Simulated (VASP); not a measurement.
# MgI2 (Fm-3m) in VASP: single point with HSE06

Aim: the single point of MgI2 with HSE06.

All numbers are computed with VASP 6.6.1; they aren't measurements. Logs are shortened: lines on timing, memory, paths and dates and some standing lists are left out, and cuts for length are marked.

## (1) The cell of the first run

It takes space group Fm-3m (No. 225, cubic). The conventional cell has a = 7.511 Å, b = 7.511 Å, c = 7.511 Å, α = 90.00°, β = 90.00°, γ = 90.00°. Within 4.3 Å of Mg (site symmetry m-3m) lie 8 I at 3.25 Å. I (site symmetry -43m) has 4 Mg at 3.25 Å and 6 I at 3.76 Å within 4.3 Å.

## (2) Single point, HSE06, non-collinear spin, zero start, spin-orbit coupling

POSCAR

```
MgI2
1.0
    0.0000000000      3.7557205824      3.7557205824
    3.7557205824      0.0000000000      3.7557205824
    3.7557205824      3.7557205824      0.0000000000
Mg I
1 2
Direct
    0.0000000000      0.0000000000      0.0000000000
    0.2500000000      0.2500000000      0.2500000000
    0.7500000000      0.7500000000      0.7500000000
```

INCAR.step1

```
SYSTEM = MgI2
ALGO = Normal
EDIFF = 1E-5
ENCUT = 520
GGA = PE
GGA_COMPAT = .FALSE.
ISIF = 2
ISMEAR = -1
KPAR = 2
LASPH = .TRUE.
LCHARG = .FALSE.
LNONCOLLINEAR = .TRUE.
LORBIT = 11
LORBMOM = .TRUE.
LREAL = .FALSE.
LSORBIT = .TRUE.
LWAVE = .TRUE.
MAGMOM = 0 0 0 0 0 0 0 0 0
NBANDS = 29
NELM = 150
PREC = Accurate
SIGMA = 0.02
```

INCAR.step2

```
SYSTEM = MgI2
ALGO = Normal
EDIFF = 1E-7
ENCUT = 520
GGA = PE
GGA_COMPAT = .FALSE.
HFSCREEN = 0.2079
ISIF = 2
ISMEAR = -1
ISTART = 1
KPAR = 2
LASPH = .TRUE.
LCHARG = .FALSE.
LHFCALC = .TRUE.
LNONCOLLINEAR = .TRUE.
LORBIT = 11
LORBMOM = .TRUE.
LREAL = .FALSE.
LSORBIT = .TRUE.
LWAVE = .FALSE.
MAGMOM = 0 0 0 0 0 0 0 0 0
NBANDS = 29
NELM = 150
PREC = Accurate
PRECFOCK = Normal
SIGMA = 0.02
```

KPOINTS

```
k-points
0
G
  4 4 4
  0 0 0
```

Potentials or basis: VASP PAW PBE potentials, release 64 (Mg, I).

Command:

```
$ cat potpaw_PBE.64/Mg/POTCAR potpaw_PBE.64/I/POTCAR > POTCAR
$ cp INCAR.step1 INCAR
$ mpirun -np 2 vasp_ncl > vasp.out
$ cp INCAR.step2 INCAR
$ mpirun -np 2 vasp_ncl > vasp.out
```

OUTCAR:

```text
SYSTEM = MgI2
   EDIFF = 1E-7
   ENCUT = 520
   GGA = PE
   HFSCREEN = 0.2079
   ISIF = 2
   ISMEAR = -1
   ISTART = 1
   LASPH = .TRUE.
   LHFCALC = .TRUE.
   LNONCOLLINEAR = .TRUE.
   LORBIT = 11
   LREAL = .FALSE.
   LSORBIT = .TRUE.
   NELM = 150
   PREC = Accurate
   PRECFOCK = Normal

 ion  position               nearest neighbor table
   1  0.000  0.000  0.000-   3 3.25   3 3.25   3 3.25   2 3.25   3 3.25   2 3.25   2 3.25   2 3.25

   2  0.250  0.250  0.250-   1 3.25   1 3.25   1 3.25   1 3.25
   3  0.750  0.750  0.750-   1 3.25   1 3.25   1 3.25   1 3.25

  LATTYP: Found a face centered cubic cell.
 ALAT       =     7.5114411648

  Lattice vectors:

 A1 = (   0.0000000000,   3.7557205824,   3.7557205824)
 A2 = (   3.7557205824,   0.0000000000,   3.7557205824)
 A3 = (   3.7557205824,   3.7557205824,   0.0000000000)

Analysis of symmetry for initial positions (statically):
=====================================================================
 Subroutine PRICEL returns:
 Original cell was already a primitive cell.

 Routine SETGRP: Setting up the symmetry group for a
 face centered cubic supercell.

 Subroutine GETGRP returns: Found 48 space group operations
 (whereof 48 operations were pure point group operations)
 out of a pool of 48 trial point group operations.

The static configuration has the point symmetry O_h .

Analysis of symmetry for dynamics (positions and initial velocities):
=====================================================================
 Subroutine PRICEL returns:
 Original cell was already a primitive cell.

 Routine SETGRP: Setting up the symmetry group for a
 face centered cubic supercell.

 Subroutine GETGRP returns: Found 48 space group operations
 (whereof 48 operations were pure point group operations)
 out of a pool of 48 trial point group operations.

The dynamic configuration has the point symmetry O_h .

Analysis of structural, dynamic, and magnetic symmetry:
=====================================================================
 Subroutine PRICEL returns:
 Original cell was already a primitive cell.

 Routine SETGRP: Setting up the symmetry group for a
 face centered cubic supercell.

 Subroutine GETGRP returns: Found 48 space group operations
 (whereof 48 operations were pure point group operations)
 out of a pool of 48 trial point group operations.

The overall configuration has the point symmetry O_h .

 Subroutine INISYM returns: Found 48 space group operations
 (whereof 48 operations are pure point group operations),
 and found     1 'primitive' translations

----------------------------------------------------------------------------------------

                                     Primitive cell

  volume of cell :     105.9522

  direct lattice vectors                    reciprocal lattice vectors
     0.000000000  3.755720582  3.755720582    -0.133130245  0.133130245  0.133130245
     3.755720582  0.000000000  3.755720582     0.133130245 -0.133130245  0.133130245
     3.755720582  3.755720582  0.000000000     0.133130245  0.133130245 -0.133130245

  length of vectors
     5.311390984  5.311390984  5.311390984     0.230588348  0.230588348  0.230588348

  position of ions in fractional coordinates (direct lattice)
     0.000000000  0.000000000  0.000000000
     0.250000000  0.250000000  0.250000000
     0.750000000  0.750000000  0.750000000

  ion indices of the primitive-cell ions
   primitive index   ion index
                 1           1
                 2           2
                 3           3

----------------------------------------------------------------------------------------

 KPOINTS: k-points

Automatic generation of k-mesh.
 Grid dimensions read from file:
 generate k-points for:    4    4    4

 Generating k-lattice:

  Cartesian coordinates                     Fractional coordinates (reciprocal lattice)
    -0.033282561  0.033282561  0.033282561     0.250000000  0.000000000  0.000000000
     0.033282561 -0.033282561  0.033282561     0.000000000  0.250000000  0.000000000
     0.033282561  0.033282561 -0.033282561     0.000000000  0.000000000  0.250000000

  Length of vectors
     0.057647087  0.057647087  0.057647087

  Shift w.r.t. Gamma in fractional coordinates (k-lattice)
     0.000000000  0.000000000  0.000000000

 Subroutine IBZKPT returns following result:
 ===========================================

 Found      8 irreducible k-points:

 Following reciprocal coordinates:
            Coordinates               Weight
[... 43 lines left out ...]
   IALGO  =     38    algorithm
   IMIX   =      1    mixing-type and parameters
     AMIX     =   0.40;   BMIX     =  1.00
     AMIX_MAG =   1.60;   BMIX_MAG =  1.00
  volume/ion in A,a.u.               =      35.32       238.33
  Fermi-wavevector in a.u.,A,eV,Ry     =   0.871789  1.647443 10.340654  0.760017
  Thomas-Fermi vector in A             =   1.990947
   LORBIT       =     11    0 simple, 1 ext, 2 COOP (PROOUT), +10 PAW based schemes
   GGA     = PE    functional components
   LHFCALC =     T    Hartree Fock is set to
   PRECFOCK=normal    Normal, Fast or Accurate (Low or Medium for compatibility)
   ENCUT4O =  -1.0   cutoff for four orbital integrals eV
   NKREDX  =     1    reduce k-point grid by
   NKREDY  =     1    reduce k-point grid by
   NKREDZ  =     1    reduce k-point grid by
   AEXX    =    0.2500 exact exchange contribution
   HFSCREEN=    0.2079 screening length (either q_TF or 0.3 A-1)
   HFSCREENC=   0.2079 screening length for correlation (either q_TF or 0.3 A-1)
   ENCUTFOCK=  -1.0 apply spherical cutoff to Coloumb kernel
   IVDW    =     0    specifies the selected vdW correction
   LEPSILON=     F    determine dielectric tensor
   LRPA    =     F    only Hartree local field effects (RPA)
  energy-cutoff  :      520.00
  volume of cell :      105.95
 maximum number of plane-waves:      5768
  NGX = 30; NGY = 30; NGZ = 30

 number of electron      16.0000001 magnetization      -0.0000000     -0.0000000     -0.0000000

 number of electron      16.0000001 magnetization       0.0000000      0.0000000      0.0000000

 Free energy of the ion-electron system (eV)
  ---------------------------------------------------
  ext. energy  EPLUGINS =         0.00000000
  ---------------------------------------------------
  free energy    TOTEN  =        -8.03519803 eV

  energy without entropy =       -8.03519803  energy(sigma->0) =       -8.03519803

 E-fermi :   3.1913     XC(G=0):  -6.8098

 val. band max:        2.7197297544   @ k =   0.5000   0.5000   0.0000
 cond. band min:       4.0740046664   @ k =   0.0000   0.0000   0.0000
 fundamental gap:      1.3542749120
 Fermi energy:         3.1912837893

 k-point     1 :       0.0000    0.0000    0.0000
  band No.  band energies     occupation
      1     -11.3555      1.00000
      2     -11.3555      1.00000
      3      -9.6172      1.00000
      4      -9.6172      1.00000
      5      -1.1120      1.00000
      6      -1.1120      1.00000
[... 237 lines left out ...]
     27      11.5814      0.00000
     28      11.5844      0.00000
 [bands above 28 left out]

------------------------ aborting loop because EDIFF is reached ----------------------------------------

  FORCE on cell =-STRESS in cart. coord.  units (eV):
  Direction    XX          YY          ZZ          XY          YZ          ZX
  --------------------------------------------------------------------------------------
  -------------------------------------------------------------------------------------
  Total       -0.3237947     -0.3237947     -0.3237947     -0.0000000     -0.0000000      0.0000000
  in kB       -4.8963283     -4.8963283     -4.8963283     -0.0000000     -0.0000000      0.0000000
  external PRESSURE =      -4.8963283 kB  Pullay stress =       0.0000000 kB

 VOLUME and BASIS-vectors are now :
 -----------------------------------------------------------------------------
  energy-cutoff  :      520.00
  volume of cell :      105.95
      direct lattice vectors                 reciprocal lattice vectors
     0.000000000  3.755720582  3.755720582    -0.133130245  0.133130245  0.133130245
     3.755720582  0.000000000  3.755720582     0.133130245 -0.133130245  0.133130245
     3.755720582  3.755720582  0.000000000     0.133130245  0.133130245 -0.133130245

 POSITION                                       TOTAL-FORCE (eV/Angst)
 -----------------------------------------------------------------------------------
      0.00000      0.00000      0.00000         0.000000     -0.000000      0.000000
      1.87786      1.87786      1.87786         0.000000      0.000000      0.000000
      5.63358      5.63358      5.63358        -0.000000     -0.000000     -0.000000
 -----------------------------------------------------------------------------------
    total drift:                               -0.000000      0.000000      0.000000

  FREE ENERGIE OF THE ION-ELECTRON SYSTEM (eV)
  ---------------------------------------------------
  free  energy   TOTEN  =        -8.0351980283 eV

  energy  without entropy=       -8.0351980283  energy(sigma->0) =       -8.03519803

 orbital moment (x)

 # of ion     p       d       tot
 ----------------------------------------
  1        -0.000   0.000  -0.000
  2         0.000   0.000   0.000
  3         0.000   0.000   0.000
 ----------------------------------------
            0.000   0.000   0.000

 orbital moment (y)

 # of ion     p       d       tot
 ----------------------------------------
  1        -0.000   0.000  -0.000
  2         0.000   0.000   0.000
  3         0.000   0.000   0.000
 ----------------------------------------
            0.000   0.000   0.000

 orbital moment (z)

 # of ion     p       d       tot
 ----------------------------------------
  1        -0.000   0.000   0.000
  2         0.000   0.000   0.000
  3         0.000   0.000   0.000
 ----------------------------------------
            0.000   0.000   0.000

 Spin-Orbit-Coupling matrix elements

 Ion:    1  E_soc:     -0.0000450
 l=   1
     0.0000000    -0.0000074    -0.0000074
    -0.0000074     0.0000000    -0.0000074
    -0.0000074    -0.0000074     0.0000000
 l=   2
     0.0000000    -0.0000000     0.0000000    -0.0000000    -0.0000001
    -0.0000000     0.0000000    -0.0000001    -0.0000000    -0.0000000
     0.0000000    -0.0000001     0.0000000    -0.0000001     0.0000000
    -0.0000000    -0.0000000    -0.0000001     0.0000000    -0.0000000
    -0.0000001    -0.0000000     0.0000000    -0.0000000     0.0000000
 l=   3
     0.0000000     0.0000000     0.0000000     0.0000000     0.0000000     0.0000000     0.0000000
     0.0000000     0.0000000     0.0000000     0.0000000     0.0000000     0.0000000     0.0000000
     0.0000000     0.0000000     0.0000000     0.0000000     0.0000000     0.0000000     0.0000000
     0.0000000     0.0000000     0.0000000     0.0000000     0.0000000     0.0000000     0.0000000
[... 29 lines left out ...]
 l=   2
     0.0000000    -0.0000077     0.0000000    -0.0000077    -0.0000523
    -0.0000077     0.0000000    -0.0000392    -0.0000077    -0.0000131
     0.0000000    -0.0000392     0.0000000    -0.0000392     0.0000000
    -0.0000077    -0.0000077    -0.0000392     0.0000000    -0.0000131
    -0.0000523    -0.0000131     0.0000000    -0.0000131     0.0000000
 l=   3
     0.0000000     0.0000000     0.0000000     0.0000000     0.0000000     0.0000000     0.0000000
     0.0000000     0.0000000     0.0000000     0.0000000     0.0000000     0.0000000     0.0000000
     0.0000000     0.0000000     0.0000000     0.0000000     0.0000000     0.0000000     0.0000000
     0.0000000     0.0000000     0.0000000     0.0000000     0.0000000     0.0000000     0.0000000
     0.0000000     0.0000000     0.0000000     0.0000000     0.0000000     0.0000000     0.0000000
     0.0000000     0.0000000     0.0000000     0.0000000     0.0000000     0.0000000     0.0000000
     0.0000000     0.0000000     0.0000000     0.0000000     0.0000000     0.0000000     0.0000000

 total charge

# of ion       s       p       d       tot
------------------------------------------
    1        0.107   0.067   0.015   0.189
    2        1.513   2.879   0.013   4.405
    3        1.513   2.879   0.013   4.405
--------------------------------------------------
tot          3.133   5.826   0.040   8.998

 magnetization (x)

# of ion       s       p       d       tot
------------------------------------------
    1        0.000   0.000   0.000   0.000
    2       -0.000  -0.000   0.000  -0.000
    3       -0.000  -0.000   0.000  -0.000
--------------------------------------------------
tot         -0.000  -0.000   0.000  -0.000

 magnetization (y)

# of ion       s       p       d       tot
------------------------------------------
    1        0.000  -0.000  -0.000  -0.000
    2        0.000   0.000   0.000   0.000
    3        0.000   0.000   0.000   0.000
--------------------------------------------------
tot          0.000  -0.000  -0.000  -0.000

 magnetization (z)

# of ion       s       p       d       tot
------------------------------------------
    1        0.000  -0.000   0.000   0.000
    2        0.000   0.000   0.000   0.000
    3        0.000   0.000   0.000   0.000
--------------------------------------------------
tot          0.000  -0.000   0.000   0.000
```

It took 52 min on 2 MPI ranks of Intel Xeon Platinum 8259CL at 2.50GHz (Skylake/Cascade Lake), shared host; peak memory 0.63 GiB.

Results:

| Item | Value |
| --- | --- |
| Free energy | -8.0352 eV |
| Pressure | -0.5 GPa |
| Net moment | 0.00 μB per cell |
| Valence electrons inside the program's atomic spheres | Mg 0.19; I 4.41 |

Moments on the atoms (μB; x, y, z):
```
Mg  0.00 0.00 0.00
I   0.00 0.00 0.00
I   0.00 0.00 0.00
```

Caveat: the k points lie up to 0.36 Å⁻¹ apart; the structure was generated, so it needn't be the stable form of MgI2; the PAW data sets were made with another functional, which shifts forces and pressure a little.
